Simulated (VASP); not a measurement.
# Cd4SeS3 (P3m1) in VASP: further runs

Runs on Cd4SeS3. Level: PBE. Tasks: single point, relaxation of cell and atoms.

Program: VASP 6.6.1. These are calculated values, not measurements. Logs are shortened: lines on timing, memory, paths and dates and some standing lists are left out, and cuts for length are marked.

## (1) The cell of the first run

It takes space group P3m1 (No. 156, trigonal). The conventional cell has a = 4.270 Å, b = 4.270 Å, c = 13.755 Å, α = 90.00°, β = 90.00°, γ = 120.00°. Within 3.4 Å of Cd (site symmetry 3m) lie 4 S at 2.56 to 2.59 Å. Cd (site symmetry 3m) has 4 S at 2.56 to 2.59 Å within 3.4 Å. Within 3.4 Å of Cd (site symmetry 3m) lie 3 S at 2.59 Å and 1 Se at 2.68 Å. Cd (site symmetry 3m) has 1 S at 2.56 Å and 3 Se at 2.65 Å within 3.4 Å. Within 3.5 Å of Se (site symmetry 3m) lie 4 Cd at 2.65 to 2.68 Å. Within 3.4 Å of S (site symmetry 3m) lie 4 Cd at 2.56 to 2.59 Å. Within 3.4 Å of S (site symmetry 3m) lie 4 Cd at 2.56 to 2.59 Å. S (site symmetry 3m) has 4 Cd at 2.56 to 2.59 Å within 3.4 Å.

## (2) Single point, PBE

Input file INCAR:

```
ALGO = Normal
EDIFF = 1E-6
ENCUT = 500
GGA = PE
GGA_COMPAT = False
ISIF = 2
ISMEAR = 0
LASPH = True
LCHARG = False
LREAL = False
LWAVE = False
NBANDS = 46
NELM = 120
PREC = Accurate
SIGMA = 0.15
```

Input file KPOINTS:

```
k-points
0
Gamma
  3 3 1
```

Input file POSCAR:

```
Cd4SeS3
1.0
    4.2700668406      0.0000000000      0.0000000000
   -2.1350334203      3.6979863598      0.0000000000
    0.0000000000      0.0000000000     13.7545140129
Cd Se S
4 1 3
Direct
    0.3333333333      0.6666666667      0.4406762620
    0.0000000000      0.0000000000      0.6853658778
    0.0000000000      0.0000000000      0.1961641497
    0.3333333333      0.6666666667      0.9297713180
    0.0000000000      0.0000000000      0.0011969223
    0.3333333333      0.6666666667      0.2542598320
    0.0000000000      0.0000000000      0.4989515514
    0.3333333333      0.6666666667      0.7436140868
```

Potentials or basis: VASP PAW PBE potentials, release 64 (Cd, Se, S).

On the command line:

```
cat potpaw_PBE.64/Cd/POTCAR potpaw_PBE.64/Se/POTCAR potpaw_PBE.64/S/POTCAR > POTCAR
mpirun -np 1 vasp_std > vasp.out
```

OUTCAR:

```text
EDIFF = 1E-6
   ENCUT = 500
   GGA = PE
   ISIF = 2
   ISMEAR = 0
   LASPH = True
   LREAL = False
   NELM = 120
   PREC = Accurate

 ion  position               nearest neighbor table
   1  0.333  0.667  0.441-   6 2.56   7 2.59   7 2.59   7 2.59
   2  0.000  0.000  0.685-   7 2.56   8 2.59   8 2.59   8 2.59
   3  0.000  0.000  0.196-   6 2.59   6 2.59   6 2.59   5 2.68
   4  0.333  0.667  0.930-   8 2.56   5 2.65   5 2.65   5 2.65
   5  0.000  0.000  0.001-   4 2.65   4 2.65   4 2.65   3 2.68
   6  0.333  0.667  0.254-   1 2.56   3 2.59   3 2.59   3 2.59
   7  0.000  0.000  0.499-   2 2.56   1 2.59   1 2.59   1 2.59
   8  0.333  0.667  0.744-   4 2.56   2 2.59   2 2.59   2 2.59

  LATTYP: Found a hexagonal cell.
 ALAT       =     4.2700668406
 C/A-ratio  =     3.2211472388

  Lattice vectors:

 A1 = (   4.2700668406,   0.0000000000,   0.0000000000)
 A2 = (  -2.1350334203,   3.6979863598,   0.0000000000)
 A3 = (   0.0000000000,   0.0000000000,  13.7545140129)

Analysis of symmetry for initial positions (statically):
=====================================================================
 Subroutine PRICEL returns:
 Original cell was already a primitive cell.

 Routine SETGRP: Setting up the symmetry group for a
 hexagonal supercell.

 Subroutine GETGRP returns: Found  6 space group operations
 (whereof  6 operations were pure point group operations)
 out of a pool of 24 trial point group operations.

The static configuration has the point symmetry C_3v.

Analysis of symmetry for dynamics (positions and initial velocities):
=====================================================================
 Subroutine PRICEL returns:
 Original cell was already a primitive cell.

 Routine SETGRP: Setting up the symmetry group for a
 hexagonal supercell.

 Subroutine GETGRP returns: Found  6 space group operations
 (whereof  6 operations were pure point group operations)
 out of a pool of 24 trial point group operations.

The dynamic configuration has the point symmetry C_3v.

 Subroutine INISYM returns: Found  6 space group operations
 (whereof  6 operations are pure point group operations),
 and found     1 'primitive' translations

----------------------------------------------------------------------------------------

[... 85 lines left out ...]
   NSW    =      0    number of steps for IOM
   IBRION =     -1    ionic relax: 0-MD 1-quasi-New 2-CG
   NFREE  =      0    steps in history (QN), initial steepest desc. (CG)
   ISIF   =      2    stress and relaxation
   ISYM   =      2    0-nonsym 1-usesym 2-fastsym
   POTIM  = 0.5000    time-step for ionic-motion
   TEBEG  =    0.0;   TEEND  =   0.0 temperature during run
   PSTRESS=    0.0 pullay stress
   NELECT =      72.0000    total number of electrons
   NUPDOWN=      -1.0000    fix difference up-down
   EMIN   =  10.00;   EMAX   =-10.00  energy-range for DOS
   EFERMI =   0.00;   METHOD = LEGACY
   ISMEAR =     0;   SIGMA  =   0.15  broadening in eV -4-tet -1-fermi 0-gaus
   EFERMI_NEDOS =   21; number of points for ismear=-14 and -15
   IALGO  =     38    algorithm
   IMIX   =      4    mixing-type and parameters
     AMIX     =   0.40;   BMIX     =  1.00
     AMIX_MAG =   1.60;   BMIX_MAG =  1.00
  volume/ion in A,a.u.               =      27.15       183.21
  Fermi-wavevector in a.u.,A,eV,Ry     =   1.133019  2.141096 17.466240  1.283732
  Thomas-Fermi vector in A             =   2.269721
   LORBIT       =      0    0 simple, 1 ext, 2 COOP (PROOUT), +10 PAW based schemes
   GGA     = PE    functional components
   LHFCALC =     F    Hartree Fock is set to
   AEXX    =    0.0000 exact exchange contribution
   IVDW    =     0    specifies the selected vdW correction
   LEPSILON=     F    determine dielectric tensor
   LRPA    =     F    only Hartree local field effects (RPA)
 non-spin polarized calculation
 Gauss-broadening in eV      SIGMA  =   0.15
  energy-cutoff  :      500.00
  volume of cell :      217.19
 maximum number of plane-waves:      5541
 NGX is ok and might be reduce to    32

 number of electron      71.9999996 magnetization

 Free energy of the ion-electron system (eV)
  ---------------------------------------------------
  ext. energy  EPLUGINS =         0.00000000
  ---------------------------------------------------
  free energy    TOTEN  =       -23.57567429 eV

  energy without entropy =      -23.57558426  energy(sigma->0) =      -23.57562927

 E-fermi :   1.3505     XC(G=0):  -8.7917

 val. band max:        0.9827721724   @ k =   0.0000   0.0000   0.0000
 cond. band min:       1.6980162452   @ k =   0.0000   0.0000   0.0000
 fundamental gap:      0.7152440728
 Fermi energy:         1.3505191944

 k-point     1 :       0.0000    0.0000    0.0000
  band No.  band energies     occupation
      1     -11.3049      2.00000
      2     -11.1157      2.00000
      3     -11.1087      2.00000
      4     -10.9268      2.00000
      5      -6.8513      2.00000
      6      -6.8513      2.00000
[... 136 lines left out ...]
     45       7.2316      0.00000
     46       7.7908      0.00000

------------------------ aborting loop because EDIFF is reached ----------------------------------------

  FORCE on cell =-STRESS in cart. coord.  units (eV):
  Direction    XX          YY          ZZ          XY          YZ          ZX
  --------------------------------------------------------------------------------------
  -------------------------------------------------------------------------------------
  Total        0.2213671      0.2213671      0.2459869     -0.0000000      0.0000000      0.0000000
  in kB        1.6329706      1.6329706      1.8145848     -0.0000000      0.0000000      0.0000000
  external PRESSURE =       1.6935087 kB  Pullay stress =       0.0000000 kB

 VOLUME and BASIS-vectors are now :
 -----------------------------------------------------------------------------
  energy-cutoff  :      500.00
  volume of cell :      217.19
      direct lattice vectors                 reciprocal lattice vectors
     4.270066841  0.000000000  0.000000000     0.234188372  0.135208719  0.000000000
    -2.135033420  3.697986360  0.000000000     0.000000000  0.270417439  0.000000000
     0.000000000  0.000000000 13.754514013     0.000000000  0.000000000  0.072703405

 POSITION                                       TOTAL-FORCE (eV/Angst)
 -----------------------------------------------------------------------------------
     -0.00000      2.46532      6.06129        -0.000000      0.000000      0.012403
      0.00000      0.00000      9.42687        -0.000000      0.000000      0.007764
      0.00000      0.00000      2.69814        -0.000000      0.000000     -0.028935
     -0.00000      2.46532     12.78855        -0.000000     -0.000000     -0.000699
      0.00000      0.00000      0.01646         0.000000      0.000000      0.034689
     -0.00000      2.46532      3.49722        -0.000000      0.000000     -0.007244
      0.00000      0.00000      6.86284        -0.000000      0.000000     -0.010845
     -0.00000      2.46532     10.22805         0.000000     -0.000000     -0.007133
 -----------------------------------------------------------------------------------
    total drift:                                0.000000     -0.000000     -0.001108

  FREE ENERGIE OF THE ION-ELECTRON SYSTEM (eV)
  ---------------------------------------------------
  free  energy   TOTEN  =       -23.5756742857 eV

  energy  without entropy=      -23.5755842577  energy(sigma->0) =      -23.57562927
```

stdout:

```text
POSCAR found type information on POSCAR CdSeS
 POSCAR found :  3 types and       8 ions
 scaLAPACK will be used
 LDA part: xc-table for (Slater+PW92), standard interpolation
 POSCAR, INCAR and KPOINTS ok, starting setup
 FFT: planning ... GRIDC
 FFT: planning ... GRID_SOFT
 FFT: planning ... GRID
 WAVECAR not read
 entering main loop
```

Run time: 42 s. Hardware: 1 thread of Intel Xeon 8481C, shared host; peak memory 0.3 GiB.

What came out:

```
Free energy            : -23.5757 eV
Pressure               : 0.2 GPa
Largest force          : 0.035 eV/Å
Band gap on the k mesh : 0.72 eV
```

Forces in eV/Å, atoms in the order of the input:
```
Cd   0.000  0.000  0.012
Cd   0.000  0.000  0.008
Cd   0.000  0.000 -0.029
Cd   0.000  0.000 -0.001
Se   0.000  0.000  0.035
S    0.000  0.000 -0.007
S    0.000  0.000 -0.011
S    0.000  0.000 -0.007
```

Levels at points of the mesh, in eV from the valence-band top:
```tsv
k point	band 34	band 35	band 36	band 37	band 38	band 39
(0.00, 0.00, 0.00)	-0.24	0.00	0.00	0.72	2.21	2.29
```

Caveat: the k points lie up to 0.57 Å⁻¹ apart; semilocal functionals underestimate gaps, and a narrow one can read as zero.

## (3) Relaxation of cell and atoms, PBE

This run uses another cell than the first one, of 25.24 Å³/atom.

Input file INCAR:

```
  PREC = Accurate
  ENCUT = 500
  EDIFF = 1E-7
  ISMEAR = 0
  SIGMA = 0.15
  LREAL = False
  LASPH = True
  NELM = 120
  ALGO = Normal
  ISIF = 3
  LWAVE = False
  LCHARG = False
  GGA = PE
  IBRION = 2
  NSW = 36
  EDIFFG = -0.08
  GGA_COMPAT = False
  NELMIN = 4
```

Input file KPOINTS:

```
Automatic mesh
0
Gamma
  3 3 1
```

Input file POSCAR:

```
Cd4SeS3
1.0
    4.1500000000      0.0000000000      0.0000000000
   -2.0750000000      3.5940054300      0.0000000000
    0.0000000000      0.0000000000     13.5400000000
Cd Se S
4 1 3
Direct
    0.3333333300      0.6666666700      0.4375000000
    0.0000000000      0.0000000000      0.6875000000
    0.0000000000      0.0000000000      0.1875000000
    0.3333333300      0.6666666700      0.9375000000
    0.0000000000      0.0000000000      0.0000000000
    0.3333333300      0.6666666700      0.2500000000
    0.0000000000      0.0000000000      0.5000000000
    0.3333333300      0.6666666700      0.7500000000
```

Potentials or basis: VASP PAW PBE potentials, release 64 (Cd, Se, S).

On the command line:

```
cat potpaw_PBE.64/Cd/POTCAR potpaw_PBE.64/Se/POTCAR potpaw_PBE.64/S/POTCAR > POTCAR
mpirun -np 1 vasp_std > vasp.out
```

Run time: 2.4 min. Hardware: 1 thread of Intel Xeon 8481C, shared host; peak memory 0.3 GiB.

Results (log left out):

- Free energy: -23.5706 eV
- Relaxed volume: 27.19 Å³/atom
- Relaxed cell: a = 4.271 Å, b = 4.271 Å, c = 13.772 Å, α = 90.00°, β = 90.00°, γ = 120.00°
- Space group after relaxing (to 0.1 Å): P3m1 (No. 156)
- Energy gained by relaxing: 36.6 meV/atom
- Ionic steps: 8
- Pressure after relaxing: 0.0 GPa
- Largest force after relaxing: 0.074 eV/Å
- Band gap on the k mesh: 0.72 eV

Forces on the atoms (eV/Å):
```
Cd   0.000  0.000  0.067
Cd   0.000  0.000 -0.074
Cd   0.000  0.000 -0.028
Cd   0.000  0.000  0.002
Se   0.000  0.000 -0.009
S    0.000  0.000  0.046
S    0.000  0.000 -0.021
S    0.000  0.000  0.017
```

The path:
| step | energy change (eV) | largest force (eV/Å) | pressure (GPa) | volume (Å³) |
| --- | --- | --- | --- | --- |
| 1 | 0.0000 | 0.6844 | 4.75 | 201.95 |
| 2 | -0.2284 | 0.2941 | -1.41 | 224.65 |
| 3 | -0.2516 | 0.3681 | -0.16 | 218.89 |
| 4 | -0.2648 | 0.2719 | -0.10 | 218.51 |
| 5 | -0.2799 | 0.3351 | 0.12 | 217.47 |
| 6 | -0.2889 | 0.1291 | -0.04 | 217.95 |
| 7 | -0.2899 | 0.1122 | -0.10 | 218.18 |
| 8 | -0.2929 | 0.0743 | 0.05 | 217.52 |

Final structure:
```
Cd Se S
1.0
     4.27052    0.00000    0.00000
    -2.13526    3.69838    0.00000
     0.00000    0.00000   13.77220
Cd Se S
4 1 3
Cartesian
  0.0000 2.4656 6.0522
  0.0000 0.0000 9.4545
  0.0000 0.0000 2.6982
  0.0000 2.4656 12.8088
  0.0000 0.0000 0.0220
  0.0000 2.4656 3.4859
  -2.1353 3.6984 6.8775
  0.0000 2.4656 10.2466
```

Levels at points of the mesh, in eV from the valence-band top:
| k point | band 33 | band 34 | band 35 | band 36 | band 37 | band 38 | band 39 | band 40 |
| --- | --- | --- | --- | --- | --- | --- | --- | --- |
| (0.00, 0.00, 0.00) | -0.50 | -0.24 | 0.00 | 0.00 | 0.72 | 2.24 | 2.28 | 2.56 |

Caveat: the k points lie up to 0.57 Å⁻¹ apart in the final cell; semilocal functionals underestimate gaps, and a narrow one can read as zero; the relaxation stopped at a loose force limit of 0.08 eV/Å, so its end isn't a converged minimum.
